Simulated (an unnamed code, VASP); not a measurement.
## Two plane-wave programs on CaH

```xyz
8
Lattice="3.9022 0.0000 0.0000 -1.9511 3.3794 0.0000 0.0000 0.0000 12.8085" Properties=species:S:1:pos:R:3 pbc="T T T"
Ca    0.0000    0.0000    0.0000
Ca    0.0000    2.2529    3.2021
Ca    0.0000    0.0000    6.4043
Ca    1.9511    1.1265    9.6064
H     1.9511    1.1265    1.6011
H     0.0000    2.2529   11.2075
H     0.0000    2.2529    8.0053
H     1.9511    1.1265    4.8032
```

Alike in both runs: task relaxation of cell and atoms; functional PBE; k mesh 6 × 6 × 2; occupations gaussian, width 0.1 eV; no spin polarisation.

|  | VASP | unnamed code |
| --- | --- | --- |
| version | VASP 6.6.1 | unnamed code |
| potentials or method | VASP PAW PBE potentials, release 64 (Ca_sv, H), cutoff 600 eV | scalar-relativistic, plane waves, PAW |
| valence electrons in the cell | 44 | 44 |

The unnamed code gave:

```
gap on the k mesh at the Fermi level, each at its own relaxed structure (eV)  : none
relaxed volume (Å³/atom)                                                      : 17.73
relaxed length of the cell vector where the two differ most in proportion (Å) : 11.716
```

Problem. Estimate VASP's values.

Solution. gap on the k mesh at the Fermi level, each at its own relaxed structure (eV): none; relaxed volume (Å³/atom): 17.69; relaxed length of the cell vector where the two differ most in proportion (Å): 11.690.

A gap of «none» marks a metal or a gap that the smearing closes.

Noted on VASP's run: the volume moved by over 15 %.

Cost of the runs:

|  | VASP | unnamed code |
| --- | --- | --- |
| wall time | not given | 8.9 s |
| run on | 1 core | 2 threads |
| processor | Intel Xeon 6975P-C (Granite Rapids) | AMD EPYC 7B13 (Zen 3) |
| launch command | `mpirun -np 1 vasp_std > vasp.out` | `dft run input.yaml --threads 2 --pin off --max-ram 5120MiB --backend cpu --events-out ev --progress --plain --runs-dir out` |

Each time is that of a single run on a host shared with other jobs, which can slow it. The unnamed code's time covers its whole relaxation, of 6 steps. The unnamed code was a development build. These times show the scale of the cost.
